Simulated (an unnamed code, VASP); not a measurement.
**ZnO in VASP and in the unnamed code**

Contents of POSCAR:

```
ZnO
1.0
    1.4311643864     -5.0029367597      0.0000000000
    1.4311643864      5.0029367597      0.0000000000
    0.0000000000      0.0000000000      2.9237787513
Zn O
2 2
Direct
    0.3589536428      0.6410463572      0.7500000000
    0.6410463572      0.3589536428      0.2500000000
    0.8607818546      0.1392181454      0.2500000000
    0.1392181454      0.8607818546      0.7500000000
```

File INCAR.step1:

```
SYSTEM = ZnO
PREC = Accurate ; ENCUT = 520
ISMEAR = -1 ; SIGMA = 0.03
LREAL = .FALSE. ; LASPH = .TRUE.
NELM = 100 ; NBANDS = 26
GGA = PE ; ALGO = Normal
EDIFF = 1E-4 ; LWAVE = .TRUE.
LCHARG = .FALSE.
```

Contents of INCAR.step2:

```
SYSTEM = ZnO
PREC = Accurate ; ENCUT = 520
EDIFF = 1E-6 ; ISMEAR = -1
SIGMA = 0.03 ; LREAL = .FALSE.
LASPH = .TRUE. ; NELM = 100
ALGO = Normal ; ISIF = 2
LWAVE = .FALSE. ; LCHARG = .FALSE.
METAGGA = R2SCAN ; LMIXTAU = .TRUE.
LUSE_VDW = .TRUE. ; IVDW_NL = 2
BPARAM = 11.95 ; CPARAM = 0.0093
NBANDS = 26 ; ISTART = 1
```

The input KPOINTS:

```
regular mesh
0
G
  10 10 10
  0 0 0
```

Input for the unnamed code:

```yaml
crystal:
  lattice:
    - [1.4311643864, -5.0029367597, 0.0]
    - [1.4311643864, 5.0029367597, 0.0]
    - [0.0, 0.0, 2.9237787513]
  atoms:
    - { symbol: Zn, position: [0.3589536428, 0.6410463572, 0.75] }
    - { symbol: Zn, position: [0.6410463572, 0.3589536428, 0.25] }
    - { symbol: O, position: [0.8607818546, 0.1392181454, 0.25] }
    - { symbol: O, position: [0.1392181454, 0.8607818546, 0.75] }
kpoints:
  mp_grid: { grid: [10, 10, 10] }
  band_path:
    path:
      - [0.0, 0.0, 0.0]
      - [-0.5, 0.5, 0.0]
      - [-0.2704582755, 0.7295417245, 0.0]
      - [0.2704582755, 0.2704582755, 0.0]
      - [0.0, 0.0, 0.5]
      - [0.2704582755, 0.2704582755, 0.5]
      - [-0.2704582755, 0.7295417245, 0.5]
      - [-0.5, 0.5, 0.5]
      - [0.0, 0.5, 0.0]
    npoints: 1
hamiltonian:
  xc: r2scan
  dispersion: rvv10
scf:
  occupations: { method: fermi_dirac, width: 0.03 }
  n_extra_bands: 5
output:
  forces: true
  stress: true
  eigenvalues: true
  write_density: true
  write_potential: true
  elf: true
  volumetric_format: npy
```

Alike in both runs: task single point; functional r2SCAN; dispersion rVV10; k mesh 10 × 10 × 10; occupations fermi-dirac, width 0.03 eV; no spin polarisation.

|  | VASP | unnamed code |
| --- | --- | --- |
| version | VASP 6.6.1 | unnamed code |
| potentials or method | VASP PAW PBE potentials, release 64 (Zn, O) | plane waves, PAW |
| plane-wave cutoff (eV) | 520 | 500 |
| valence electrons in the cell | 36 | 36 |

VASP gave:

| Item | Value |
| --- | --- |
| pressure (GPa) | 1.4 |
| traceless stress, the component that is largest in VASP (GPa) | -0.79 |
| rms of the force components (eV/Å) | 0.025 |

Question: What did the unnamed code give for the same quantities?

Answer: Pressure (GPa): 0.0; traceless stress, the component that is largest in VASP (GPa): -0.01; rms of the force components (eV/Å): 0.002.

VASP's potentials were made for PBE, not for r2SCAN. Atom by atom the forces differ by 0.024 eV/Å (rms over components).

Time and hardware:

- unnamed code: 26 s of wall time on 2 threads of an Arm Neoverse V1, started by `dft run input.yaml --threads 2 --pin off --max-ram 2211MiB --backend cpu --events-out ev --progress --plain --runs-dir out`.

Each time is that of a single run on a shared host, so it is rough. A time includes anything else that the run computed. The unnamed code was a development build.
